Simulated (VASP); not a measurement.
Write the native input for VASP 6.6.1 that does the following.

| Quantity | Value |
| --- | --- |
| Task | single point |
| Functional | r2SCAN |
| Potentials or basis | VASP PAW PBE potentials, release 64 (Pb_d, Se) |
| Cutoff | 520 eV |
| k mesh | 6 × 6 × 6 |
| Occupations | fermi-dirac, width 0.02 eV |
| Spin | no spin polarisation |
| Dipole correction | no |
| Further INCAR settings | ALGO = Normal; EDIFF = 1e-06; NBANDS = 20 |

PbSe2:

```
Pb Se
1.0
     0.00000    3.53633    3.53633
     3.53633    0.00000    3.53633
     3.53633    3.53633    0.00000
Pb Se
1 2
Direct
  0.00000 0.00000 0.00000
  0.25000 0.25000 0.25000
  0.75000 0.75000 0.75000
```

The input as run:

POSCAR

```
PbSe2
1.0
    0.0000000000      3.5363334656      3.5363334656
    3.5363334656      0.0000000000      3.5363334656
    3.5363334656      3.5363334656      0.0000000000
Pb Se
1 2
Direct
    0.0000000000      0.0000000000      0.0000000000
    0.2500000000      0.2500000000      0.2500000000
    0.7500000000      0.7500000000      0.7500000000
```

INCAR.step1

```
ALGO = Normal
EDIFF = 1E-4
ENCUT = 520
GGA = PE
ISMEAR = -1
LASPH = True
LCHARG = False
LREAL = False
LWAVE = True
NBANDS = 20
NELM = 100
PREC = Accurate
SIGMA = 0.02
```

INCAR.step2

```
ALGO = Normal
EDIFF = 1E-6
ENCUT = 520
ISIF = 2
ISMEAR = -1
ISTART = 1
LASPH = True
LCHARG = True
LELF = True
LMIXTAU = True
LREAL = False
LVHAR = True
LWAVE = False
METAGGA = R2SCAN
NBANDS = 20
NELM = 100
PREC = Accurate
SIGMA = 0.02
```

KPOINTS

```
k-points
0
Gamma
  6 6 6
```

Potentials or basis: VASP PAW PBE potentials, release 64 (Pb_d, Se).

Run with:

```sh
$ cat potpaw_PBE.64/Pb_d/POTCAR potpaw_PBE.64/Se/POTCAR > POTCAR
$ cp INCAR.step1 INCAR
$ mpirun -np 1 vasp_std > vasp.out
$ cp INCAR.step2 INCAR
$ mpirun -np 1 vasp_std > vasp.out
```

Results of the run:

| Item | Value |
| --- | --- |
| Pressure | 0.0 GPa |
| Band gap on the k mesh | zero (bands 13 and 14 overlap by 1.43 eV) |

Caveat: the structure was generated, so it needn't be the stable form of PbSe2; the PAW data sets were made with another functional, which shifts forces and pressure a little; spin-orbit coupling is left out, which moves the levels of the heavy elements.

It took 2.7 min on 1 thread of Intel(R) Xeon(R) Platinum 8259CL CPU @ 2.50GHz (Skylake/Cascade Lake), with other jobs on the host, peak memory 0.27 GiB.
